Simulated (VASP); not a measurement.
# Pt (I4/mmm) in VASP: notebook

Pt is run at these levels: PBEsol; tasks: single point.

Program: VASP 6.6.1. These are calculated values, not measurements. Logs are shortened: lines on timing, memory, paths and dates and some standing lists are left out, and cuts for length are marked.

## (1) The cell of the first run

Symmetry: I4/mmm, No. 139, tetragonal system. The conventional cell has a = 3.168 Å, b = 3.168 Å, c = 3.422 Å, α = 90.00°, β = 90.00°, γ = 90.00°. Within 3.7 Å of Pt (site symmetry 4/mmm) lie 14 Pt at 2.82 to 3.42 Å.

## (2) Single point, PBEsol (strain +0.000 along x and y, +0.080 along z)

Contents of INCAR:

```
SYSTEM = Pt
PREC = Accurate ; ENCUT = 500
EDIFF = 1E-6 ; ISMEAR = 0
SIGMA = 0.15 ; LREAL = .False.
LASPH = .True. ; NELM = 120
ALGO = Normal ; ISIF = 2
LWAVE = .False. ; LCHARG = .False.
GGA = PS ; NBANDS = 11
GGA_COMPAT = .False.
```

Contents of KPOINTS:

```
regular mesh
0
Gamma
  22 22 22
  0 0 0
```

Contents of POSCAR:

```
Pt
1.0
   -1.5842200000      1.5842200000      1.7109576000
    1.5842200000     -1.5842200000      1.7109576000
    1.5842200000      1.5842200000     -1.7109576000
Pt
1
Direct
    0.0000000000      0.0000000000      0.0000000000
```

Potentials or basis: VASP PAW PBE potentials, release 64 (Pt).

Launch:

```console
$ cat potpaw_PBE.64/Pt/POTCAR > POTCAR
$ mpirun -np 1 vasp_std > vasp.out
```

OUTCAR:

```text
SYSTEM = Pt
   PREC = Accurate
   ENCUT = 500
   EDIFF = 1E-6
   ISMEAR = 0
   LREAL = .False.
   LASPH = .True.
   NELM = 120
   ISIF = 2
   GGA = PS

 ion  position               nearest neighbor table
   1  0.000  0.000  0.000-

  LATTYP: Found a body centered tetragonal cell.
 ALAT       =     3.1684400000
 C/A-ratio  =     1.0800000000

  Lattice vectors:

 A1 = (  -1.5842200000,   1.5842200000,   1.7109576000)
 A2 = (   1.5842200000,  -1.5842200000,   1.7109576000)
 A3 = (   1.5842200000,   1.5842200000,  -1.7109576000)

Analysis of symmetry for initial positions (statically):
=====================================================================
 Subroutine PRICEL returns:
 Original cell was already a primitive cell.

 Routine SETGRP: Setting up the symmetry group for a
 body centered tetragonal supercell.

 Subroutine GETGRP returns: Found 16 space group operations
 (whereof 16 operations were pure point group operations)
 out of a pool of 16 trial point group operations.

The static configuration has the point symmetry D_4h.

Analysis of symmetry for dynamics (positions and initial velocities):
=====================================================================
 Subroutine PRICEL returns:
 Original cell was already a primitive cell.

 Routine SETGRP: Setting up the symmetry group for a
 body centered tetragonal supercell.

 Subroutine GETGRP returns: Found 16 space group operations
 (whereof 16 operations were pure point group operations)
 out of a pool of 16 trial point group operations.

The dynamic configuration has the point symmetry D_4h.

 Subroutine INISYM returns: Found 16 space group operations
 (whereof 16 operations are pure point group operations),
 and found     1 'primitive' translations

----------------------------------------------------------------------------------------

                                     Primitive cell

  volume of cell :      17.1763

  direct lattice vectors                    reciprocal lattice vectors
    -1.584220000  1.584220000  1.710957600     0.000000000  0.315612731  0.292234010
     1.584220000 -1.584220000  1.710957600     0.315612731  0.000000000  0.292234010
     1.584220000  1.584220000 -1.710957600     0.315612731  0.315612731  0.000000000

  length of vectors
     2.819021448  2.819021448  2.819021448     0.430130343  0.430130343  0.446343804

  position of ions in fractional coordinates (direct lattice)
     0.000000000  0.000000000  0.000000000

  ion indices of the primitive-cell ions
   primitive index   ion index
                 1           1

----------------------------------------------------------------------------------------

 KPOINTS: regular mesh

Automatic generation of k-mesh.
 Grid dimensions read from file:
 generate k-points for:   22   22   22

 Generating k-lattice:

  Cartesian coordinates                     Fractional coordinates (reciprocal lattice)
     0.000000000  0.014346033  0.013283364     0.045454545  0.000000000 -0.000000000
     0.014346033  0.000000000  0.013283364     0.000000000  0.045454545 -0.000000000
     0.014346033  0.014346033  0.000000000     0.000000000  0.000000000  0.045454545

  Length of vectors
     0.019551379  0.019551379  0.020288355

  Shift w.r.t. Gamma in fractional coordinates (k-lattice)
     0.000000000  0.000000000  0.000000000

 Subroutine IBZKPT returns following result:
 ===========================================

 Found    834 irreducible k-points:

 Following reciprocal coordinates:
            Coordinates               Weight
  0.000000  0.000000  0.000000      1.000000
  0.045455  0.000000 -0.000000      8.000000
  0.090909  0.000000 -0.000000      8.000000
  0.136364  0.000000  0.000000      8.000000
  0.181818  0.000000 -0.000000      8.000000
  0.227273  0.000000  0.000000      8.000000
[... 16 lines left out ...]
  0.500000  0.045455  0.000000     16.000000
 -0.454545  0.045455  0.000000     16.000000
 [... further k-points ...]
   k-points           NKPTS =    834   k-points in BZ     NKDIM =    834   number of bands    NBANDS=     11
   number of dos      NEDOS =    301   number of ions     NIONS =      1
   total plane-waves  NPLWV =  13824
   dimension x,y,z NGX =    24 NGY =   24 NGZ =   24
   dimension x,y,z NGXF=    48 NGYF=   48 NGZF=   48
   ions per type =               1
   NGX,Y,Z   is equivalent  to a cutoff of  14.15, 14.15, 14.15 a.u.
   NGXF,Y,Z  is equivalent  to a cutoff of  28.31, 28.31, 28.31 a.u.
 SYSTEM =  Pt
   PREC   = accura    normal or accurate (medium, high low for compatibility)
   ISTART =      0    job   : 0-new  1-cont  2-samecut
   ICHARG =      2    charge: 1-file 2-atom 10-const
   ISPIN  =      1    spin polarized calculation?
   LNONCOLLINEAR =      F non collinear calculations
   LSORBIT =      F    spin-orbit coupling
   LASPH  =      T    aspherical Exc in radial PAW
   ENCUT  =  500.0 eV  36.75 Ry    6.06 a.u.   5.14  5.14  5.14*2*pi/ulx,y,z
   NELM   =    120;   NELMIN=  2; NELMDL= -5     # of ELM steps
   EDIFF  = 0.1E-05   stopping-criterion for ELM
   LREAL  =      F    real-space projection
   EDIFFG = 0.1E-04   stopping-criterion for IOM
   NSW    =      0    number of steps for IOM
   IBRION =     -1    ionic relax: 0-MD 1-quasi-New 2-CG
   NFREE  =      0    steps in history (QN), initial steepest desc. (CG)
   ISIF   =      2    stress and relaxation
   ISYM   =      2    0-nonsym 1-usesym 2-fastsym
   POTIM  = 0.5000    time-step for ionic-motion
   TEBEG  =    0.0;   TEEND  =   0.0 temperature during run
   PSTRESS=    0.0 pullay stress
   NELECT =      10.0000    total number of electrons
   NUPDOWN=      -1.0000    fix difference up-down
   EMIN   =  10.00;   EMAX   =-10.00  energy-range for DOS
   EFERMI =   0.00;   METHOD = LEGACY
   ISMEAR =     0;   SIGMA  =   0.15  broadening in eV -4-tet -1-fermi 0-gaus
   EFERMI_NEDOS =   21; number of points for ismear=-14 and -15
   IALGO  =     38    algorithm
   IMIX   =      4    mixing-type and parameters
     AMIX     =   0.40;   BMIX     =  1.00
     AMIX_MAG =   1.60;   BMIX_MAG =  1.00
  volume/ion in A,a.u.               =      17.18       115.91
  Fermi-wavevector in a.u.,A,eV,Ry     =   1.366988  2.583233 25.424617  1.868657
  Thomas-Fermi vector in A             =   2.493080
   LORBIT       =      0    0 simple, 1 ext, 2 COOP (PROOUT), +10 PAW based schemes
   GGA     = PS    functional components
   LHFCALC =     F    Hartree Fock is set to
   AEXX    =    0.0000 exact exchange contribution
   IVDW    =     0    specifies the selected vdW correction
   LEPSILON=     F    determine dielectric tensor
   LRPA    =     F    only Hartree local field effects (RPA)
 non-spin polarized calculation
 Gauss-broadening in eV      SIGMA  =   0.15
  energy-cutoff  :      500.00
  volume of cell :       17.18
 maximum number of plane-waves:       450
 NGX is ok and might be reduce to    24

 number of electron      10.0000000 magnetization

 number of electron       9.9999999 magnetization

 Free energy of the ion-electron system (eV)
  ---------------------------------------------------
  ext. energy  EPLUGINS =         0.00000000
  ---------------------------------------------------
  free energy    TOTEN  =        -6.69675927 eV

  energy without entropy =       -6.68217321  energy(sigma->0) =       -6.68946624

 E-fermi :   8.6071     XC(G=0): -12.8624

 val. band max:        8.6068688157   @ k =  -0.4091  -0.4091   0.1818
 cond. band min:       8.6081605115   @ k =  -0.3636  -0.4545   0.0909
 fundamental gap:      0.0012916959
 Fermi energy:         8.6071263696

 k-point     1 :       0.0000    0.0000    0.0000
  band No.  band energies     occupation
      1      -0.1326      2.00000
      2       5.3910      2.00000
      3       5.3910      2.00000
      4       5.9319      2.00000
      5       7.3605      2.00000
      6       8.0147      2.00000
      7      24.8477      0.00000
      8      26.1300      0.00000
      9      26.1300      0.00000
     10      32.5883      0.00000
     11      34.1767      0.00000

 k-point     2 :       0.0455    0.0000   -0.0000
  band No.  band energies     occupation
      1      -0.0564      2.00000
      2       5.3939      2.00000
      3       5.4093      2.00000
      4       5.9445      2.00000
      5       7.3396      2.00000
      6       7.9981      2.00000
      7      24.9178      0.00000
      8      26.1207      0.00000
      9      26.2356      0.00000
     10      31.7679      0.00000
     11      33.8327      0.00000

 k-point     3 :       0.0909    0.0000   -0.0000
  band No.  band energies     occupation
      1       0.1684      2.00000
      2       5.3998      2.00000
      3       5.4275      2.00000
      4       6.0201      2.00000
      5       7.2826      2.00000
      6       7.9570      2.00000
      7      25.0841      0.00000
      8      26.0031      0.00000
      9      26.5470      0.00000
     10      30.6934      0.00000
     11      32.3595      0.00000

 k-point     4 :       0.1364    0.0000    0.0000
  band No.  band energies     occupation
      1       0.5293      2.00000
      2       5.3818      2.00000
      3       5.4035      2.00000
      4       6.2254      2.00000
      5       7.2093      2.00000
      6       7.9101      2.00000
      7      25.1324      0.00000
      8      25.5907      0.00000
      9      27.0480      0.00000
     10      30.0631      0.00000
     11      31.0818      0.00000

 k-point     5 :       0.1818    0.0000   -0.0000
  band No.  band energies     occupation
      1       1.0000      2.00000
      2       5.2709      2.00000
      3       5.4092      2.00000
      4       6.5633      2.00000
      5       7.1496      2.00000
      6       7.8740      2.00000
      7      24.2494      0.00000
      8      25.2908      0.00000
      9      27.7101      0.00000
     10      30.0314      0.00000
     11      30.3827      0.00000
[... 211 lines left out ...]
 k-point    21 :       0.4091    0.0455   -0.0000
  band No.  band energies     occupation
      1       2.7790      2.00000
      2       4.5776      2.00000
      3       7.1685      2.00000
      4       7.5589      2.00000
      5       8.2987      1.99636
      6       9.4622      0.00000
      7      15.1504      0.00000
      8      22.3472      0.00000
      9      24.5103      0.00000
     10      31.4412      0.00000
     11      32.1664      0.00000

 k-point    22 :       0.4545    0.0455    0.0000
  band No.  band energies     occupation
      1       2.7828      2.00000
      2       4.5352      2.00000
      3       7.1764      2.00000
      4       7.8378      2.00000
      5       8.6267      0.85372
      6       9.8295      0.00000
      7      14.1458      0.00000
      8      22.1571      0.00000
      9      24.1355      0.00000
     10      31.1782      0.00000
     11      32.5711      0.00000

 k-point    23 :       0.5000    0.0455    0.0000
  band No.  band energies     occupation
      1       2.7824      2.00000
      2       4.5331      2.00000
      3       7.1337      2.00000
      4       7.9331      2.00000
      5       8.6160      0.93365
      6       9.8302      0.00000
      7      14.1004      0.00000
      8      22.1502      0.00000
      9      24.1475      0.00000
     10      31.0659      0.00000
     11      32.6465      0.00000

 k-point    24 :      -0.4545    0.0455    0.0000
  band No.  band energies     occupation
      1       2.7787      2.00000
      2       4.5716      2.00000
      3       7.0469      2.00000
      4       7.8331      2.00000
      5       8.2554      1.99909
      6       9.4494      0.00000
      7      15.0445      0.00000
      8      22.3271      0.00000
      9      24.5476      0.00000
     10      31.0765      0.00000
     11      32.4077      0.00000

 [... further k-points ...]

------------------------ aborting loop because EDIFF is reached ----------------------------------------

  FORCE on cell =-STRESS in cart. coord.  units (eV):
  Direction    XX          YY          ZZ          XY          YZ          ZX
  --------------------------------------------------------------------------------------
  -------------------------------------------------------------------------------------
  Total       -2.8000701     -2.8000701     -2.3608682      0.0000000      0.0000000     -0.0000000
  in kB     -261.1856258   -261.1856258   -220.2176373      0.0000000      0.0000000     -0.0000000
  external PRESSURE =    -247.5296296 kB  Pullay stress =       0.0000000 kB

 VOLUME and BASIS-vectors are now :
 -----------------------------------------------------------------------------
  energy-cutoff  :      500.00
  volume of cell :       17.18
      direct lattice vectors                 reciprocal lattice vectors
    -1.584220000  1.584220000  1.710957600     0.000000000  0.315612731  0.292234010
     1.584220000 -1.584220000  1.710957600     0.315612731  0.000000000  0.292234010
     1.584220000  1.584220000 -1.710957600     0.315612731  0.315612731  0.000000000

 POSITION                                       TOTAL-FORCE (eV/Angst)
 -----------------------------------------------------------------------------------
      0.00000      0.00000      0.00000         0.000000      0.000000      0.000000
 -----------------------------------------------------------------------------------
    total drift:                               -0.000000      0.000000      0.000000

  FREE ENERGIE OF THE ION-ELECTRON SYSTEM (eV)
  ---------------------------------------------------
  free  energy   TOTEN  =        -6.6967592676 eV

  energy  without entropy=       -6.6821732101  energy(sigma->0) =       -6.68946624
```

Wall time 67 s (1 thread of Intel Xeon (Emerald Rapids), shared host); peak memory 0.27 GiB.

What came out:

| Item | Value |
| --- | --- |
| Free energy | -6.6968 eV |
| Pressure | -24.8 GPa |
| Band gap on the k mesh | zero (bands 5 and 6 overlap by 1.81 eV) |

Caveat: the cell differs from its parent crystal (strain +0.000 along x and y, +0.080 along z); the cell stands under tension; the PAW data sets were made with another functional, which shifts forces and pressure a little; spin-orbit coupling is left out, which moves the levels of the heavy elements.

## (3) Single point, PBEsol (strain +0.040 along x and y, -0.080 along z)

Contents of INCAR:

```
PREC = Accurate ; ENCUT = 500
EDIFF = 1E-6 ; ISMEAR = 0
SIGMA = 0.15 ; LREAL = False
LASPH = True ; NELM = 120
ALGO = Normal ; ISIF = 2
LWAVE = False ; LCHARG = False
GGA = PS ; NBANDS = 11
GGA_COMPAT = False
```

Contents of KPOINTS:

```
Automatic mesh
0
Gamma
  22 22 22
```

Contents of POSCAR:

```
Pt
1.0
   -1.6475888000      1.6475888000      1.4574824000
    1.6475888000     -1.6475888000      1.4574824000
    1.6475888000      1.6475888000     -1.4574824000
Pt
1
Direct
    0.0000000000      0.0000000000      0.0000000000
```

Potentials or basis: VASP PAW PBE potentials, release 64 (Pt).

Launch:

```console
$ cat potpaw_PBE.64/Pt/POTCAR > POTCAR
$ mpirun -np 1 vasp_std > vasp.out
```

It took 1.8 min on 1 thread of Intel Xeon 8481C, shared host; peak memory 0.24 GiB.

The run converged. Its results:

```yaml
Free_energy: -6.8839 eV
Pressure: -11.0 GPa
Band_gap_on_the_k_mesh: zero (bands 5 and 6 overlap by 2.11 eV)
```

Stress tensor (GPa, compression positive):
```
 -7.29   0.00   0.00
  0.00  -7.29   0.00
  0.00   0.00 -18.37
```

Levels at points of the mesh, in eV from the Fermi level:
| k point | band 1 | band 2 | band 3 | band 4 | band 5 | band 6 | band 7 | band 8 | band 9 | band 10 |
| --- | --- | --- | --- | --- | --- | --- | --- | --- | --- | --- |
| (0.00, 0.00, 0.00) | -9.62 | -4.19 | -3.09 | -3.09 | -1.99 | -0.49 | 16.24 | 16.24 | 18.90 | 25.78 |
| (0.50, 0.00, 0.00) | -6.61 | -5.30 | -1.27 | -0.08 | 0.46 | 0.90 | 6.59 | 12.76 | 14.77 | 23.46 |
| (0.50, 0.50, 0.00) | -6.80 | -4.13 | -2.23 | -1.08 | -0.35 | 0.79 | 5.49 | 14.21 | 17.81 | 21.90 |
| (0.50, 0.50, 0.50) | -6.22 | -6.14 | 0.34 | 0.34 | 0.68 | 6.34 | 6.34 | 10.17 | 12.13 | 17.57 |

Caveat: the cell differs from its parent crystal (strain +0.040 along x and y, -0.080 along z); the stress differs along the axes, from -18 to -7 GPa; the PAW data sets were made with another functional, which shifts forces and pressure a little; spin-orbit coupling is left out, which moves the levels of the heavy elements.
